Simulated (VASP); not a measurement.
CaF2, 3 atoms in the cell. The structure is tetragonal, space group I4/mmm (No. 139). The conventional cell has a = 3.863 Å, b = 3.863 Å, c = 5.026 Å, α = 90.00°, β = 90.00°, γ = 90.00°. Ca (site symmetry 4/mmm) has 8 F at 2.30 Å within 3.0 Å. Within 3.0 Å of F (site symmetry -4m2) lie 4 Ca at 2.30 Å and 6 F at 2.51 to 2.73 Å.  This cell differs from its parent crystal: strain +0.000 along x and y, -0.080 along z.

- Program: VASP 6.6.1
- Task: single point
- Functional: PBE
- Potentials or basis: VASP PAW PBE potentials, release 64 (Ca_sv, F)
- Cutoff: 520 eV
- k mesh: 8 × 8 × 8
- Occupations: gaussian, width 0.05 eV
- Spin: no spin polarisation
- Dipole correction: no
- Further INCAR settings: ALGO = Normal; EDIFF = 1e-06; NBANDS = 19

Potentials or basis: VASP PAW PBE potentials, release 64 (Ca_sv, F).

Command:

```console
$ cat potpaw_PBE.64/Ca_sv/POTCAR potpaw_PBE.64/F/POTCAR > POTCAR
$ mpirun -np 1 vasp_std > vasp.out
```

Hardware: 1 thread of Intel Xeon 6975P-C, with other jobs on the host.

Task: Estimate the wall time of this run.

Result: Wall time 71 s on 1 thread of Intel Xeon 6975P-C (shared host), peak memory 0.18 GiB. Counts: scf iterations 13, k points 59.
